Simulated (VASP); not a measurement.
Wanted: the native input for a VASP 6.6.1 run.

```
Task                   : single point
Functional             : PBE
Potentials or basis    : VASP PAW PBE potentials, release 64 (P, C)
Cutoff                 : 600 eV
k mesh                 : 12 × 12 × 6
Occupations            : gaussian, width 0.1 eV
Spin                   : no spin polarisation
Dipole correction      : no
Further INCAR settings : ALGO = Normal; EDIFF = 1e-06; NBANDS = 19
```

The structure of P2C3 lies in POSCAR:

```
P2C3
1.0
    2.8792972252      0.0000000000      0.0000000000
   -1.4396486126      2.4935445421      0.0000000000
    0.0000000000      0.0000000000      6.5812958212
P C
2 3
Direct
    0.3333333333      0.6666666667      0.2165859411
    0.6666666667      0.3333333333      0.7834140589
    0.3333333333      0.6666666667      0.6732946022
    0.6666666667      0.3333333333      0.3267053978
    0.0000000000      0.0000000000      0.0000000000
```

The cell was generated, and may not be a known phase.

These files were run (other wordings do the same):

INCAR

```
PREC = Accurate ; ENCUT = 600
EDIFF = 1E-6 ; ISMEAR = 0
SIGMA = 0.1 ; LREAL = False
LASPH = True ; NELM = 120
ALGO = Normal ; ISIF = 2
LWAVE = False ; LCHARG = False
GGA = PE ; NBANDS = 19
GGA_COMPAT = False
```

KPOINTS

```
regular mesh
0
Gamma
  12 12 6
```

Potentials or basis: VASP PAW PBE potentials, release 64 (P, C).

The run is started by

```sh
$ cat potpaw_PBE.64/P/POTCAR potpaw_PBE.64/C/POTCAR > POTCAR
$ mpirun -np 1 vasp_std > vasp.out
```

It gave:

The pressure is -0.5 GPa, the largest force is 0.028 eV/Å and the band gap on the k mesh is zero (bands 11 and 12 overlap by 1.91 eV).

Run time: 53 s on 1 thread of Intel Xeon 8259CL, on a shared host, peak memory 0.23 GiB.
